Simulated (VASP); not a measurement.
Write the native input for VASP 6.6.1 that does the following.

* Task: single point
* Functional: PBEsol
* Potentials or basis: VASP PAW PBE potentials, release 64 (H, O, K_sv)
* Cutoff: 600 eV
* k mesh: 4 × 4 × 4
* Occupations: gaussian, width 0.05 eV
* Spin: no spin polarisation
* Dipole correction: no
* Further INCAR settings: ALGO = Normal; EDIFF = 1e-06; NBANDS = 25

The structure of K3HO lies in POSCAR:

```
K3HO
1.0
    5.1191634033      0.0000000000      0.0000000000
    0.0000000000      5.1191634033      0.0000000000
    0.0000000000      0.0000000000      5.1191634033
H O K
1 1 3
Direct
    0.0000000000      0.0000000000      0.0000000000
    0.5000000000      0.5000000000      0.5000000000
    0.5000000000      0.5000000000      0.0000000000
    0.5000000000      0.0000000000      0.5000000000
    0.0000000000      0.5000000000      0.5000000000
```

One way to write it, as run:

INCAR

```
PREC = Accurate
ENCUT = 600
EDIFF = 1E-6
ISMEAR = 0
SIGMA = 0.05
LREAL = False
LASPH = True
NELM = 120
ALGO = Normal
ISIF = 2
LWAVE = False
LCHARG = False
GGA = PS
NBANDS = 25
GGA_COMPAT = False
```

KPOINTS

```
regular mesh
0
Gamma
  4 4 4
```

Potentials or basis: VASP PAW PBE potentials, release 64 (H, O, K_sv).

Command:

```sh
$ cat potpaw_PBE.64/H/POTCAR potpaw_PBE.64/O/POTCAR potpaw_PBE.64/K_sv/POTCAR > POTCAR
$ mpirun -np 1 vasp_std > vasp.out
```

It gave:

```json
{
 "Pressure": "0.1 GPa",
 "Band gap on the k mesh": "1.62 eV (least direct gap 1.72 eV)"
}
```

Caveat: the PAW data sets were made with another functional, which shifts forces and pressure a little.

Wall time 85 s on 1 thread of Intel(R) Xeon(R) Processor (Emerald Rapids), with other jobs on the host, peak memory 0.25 GiB.
